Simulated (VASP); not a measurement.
Be3ZnTe3Se: single point with PBEsol

The system is Be3ZnTe3Se.

```
Zn Be Se Te
1.0
     2.80236    2.80236    0.00000
    -2.80236    2.80236    0.00000
     0.00000    0.00000   11.23451
Zn Be Se Te
1 3 1 3
Direct
  0.00000 0.00000 0.00000
  0.00000 0.00000 0.50112
  0.50000 0.50000 0.25167
  0.50000 0.50000 0.75056
  0.50000 0.00000 0.12584
  0.50000 0.00000 0.62584
  0.00000 0.50000 0.37639
  0.00000 0.50000 0.87528
```

| Item | Value |
| --- | --- |
| Program | VASP 6.6.1 |
| Task | single point |
| Functional | PBEsol |
| Potentials or basis | VASP PAW PBE potentials, release 64 (Zn, Be, Se, Te) |
| Cutoff | 520 eV |
| k mesh | 6 × 6 × 2 |
| Occupations | fermi-dirac, width 0.05 eV |
| Spin | no spin polarisation |
| Dipole correction | no |
| Further INCAR settings | ALGO = Normal; EDIFF = 1e-06; NBANDS = 31 |

- Pressure: 1.3 GPa
- Largest force: 1.635 eV/Å
- Band gap on the k mesh: 1.74 eV (least direct gap 1.88 eV)

Forces in eV/Å, atoms in the order of the input:
```
Zn   0.000  0.000  1.434
Be   0.000  0.000  0.001
Be   0.000  0.000 -0.902
Be   0.000  0.000 -0.010
Se   0.000  0.000  1.306
Te   0.000  0.000 -0.014
Te   0.000  0.000 -0.179
Te   0.000  0.000 -1.635
```

Stress tensor (GPa, compression positive):
```
 1.41 -0.90  0.00
-0.90  1.41  0.00
 0.00  0.00  0.96
```

Levels at points of the mesh, in eV from the valence-band top:
```tsv
k point	band 18	band 19	band 20	band 21	band 22	band 23	band 24	band 25
(0.00, 0.00, 0.00)	-1.54	-0.11	-0.10	0.00	1.88	2.47	2.63	2.81
(0.50, 0.00, 0.00)	-1.24	-1.22	-1.08	-0.74	2.63	2.98	3.69	3.84
(0.00, 0.50, 0.00)	-1.21	-1.19	-1.18	-1.16	2.35	3.18	3.71	3.76
(0.50, 0.50, 0.00)	-2.76	-2.73	-2.66	-2.64	1.74	2.13	2.58	2.77
(0.00, 0.00, 0.50)	-0.87	-0.75	-0.68	-0.43	2.04	2.17	2.97	3.12
(0.50, 0.00, 0.50)	-1.52	-1.24	-1.21	-0.74	3.19	3.57	3.62	3.74
(0.00, 0.50, 0.50)	-1.25	-1.24	-1.21	-1.19	3.00	3.62	3.63	3.68
(0.50, 0.50, 0.50)	-3.03	-3.00	-2.99	-2.97	2.69	2.81	2.97	3.40
```

Run time: 2.7 min on 1 thread of Intel(R) Xeon(R) Processor (Emerald Rapids) (shared host), peak memory 0.38 GiB.

Caveat: the PAW data sets were made with another functional, which shifts forces and pressure a little; spin-orbit coupling is left out, which moves the levels of the heavy elements. A k mesh can miss the band edges.
